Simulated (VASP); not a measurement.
**GdO: single point with r2SCAN**

The system is GdO.

```
Gd O
1.0
     2.99448    0.00000    0.00000
     0.00000    2.99448    0.00000
     0.00000    0.00000    2.99448
Gd O
1 1
Direct
  0.00000 0.00000 0.00000
  0.50000 0.50000 0.50000
```

```json
{"Program": "VASP 6.6.1", "Task": "single point", "Functional": "r2SCAN", "Potentials or basis": "VASP PAW PBE potentials, release 64 (Gd, O)", "Cutoff": "880 eV", "k mesh": "12 × 12 × 12", "Occupations": "gaussian, width 0.05 eV", "Spin": "no spin polarisation", "Dipole correction": "no", "Second try": "not_converged", "Further INCAR settings": "ALGO = All; EDIFF = 1e-06; NBANDS = 19"}
```

The pressure is 2.0 GPa and the band gap on the k mesh is zero (bands 12 and 13 overlap by 0.14 eV).

Levels at points of the mesh, in eV from the Fermi level:
| k point | band 10 | band 11 | band 12 | band 13 | band 14 | band 15 |
| --- | --- | --- | --- | --- | --- | --- |
| (0.00, 0.00, 0.00) | -1.17 | -1.09 | 0.02 | 0.02 | 0.03 | 1.14 |
| (0.50, 0.00, 0.00) | -0.60 | -0.17 | -0.17 | 0.06 | 0.75 | 1.35 |
| (0.50, 0.50, 0.00) | -0.46 | -0.46 | -0.03 | 0.66 | 1.34 | 1.34 |
| (0.50, 0.50, 0.50) | -0.41 | -0.41 | -0.40 | 1.49 | 1.49 | 1.49 |

Wall time 8.8 min on 4 MPI ranks on Intel(R) Xeon(R) Platinum 8488C (Sapphire Rapids) (shared host), peak memory 0.34 GiB a rank.

Caveat: the PAW data sets were made with another functional, which shifts forces and pressure a little; spin-orbit coupling is left out, which moves the levels of the heavy elements; the run has no spin polarisation; semilocal functionals describe open f shells poorly, which spoils levels, moments and volumes. Spin polarisation is off, so any magnetic state and its effect on volume and gap are missing.
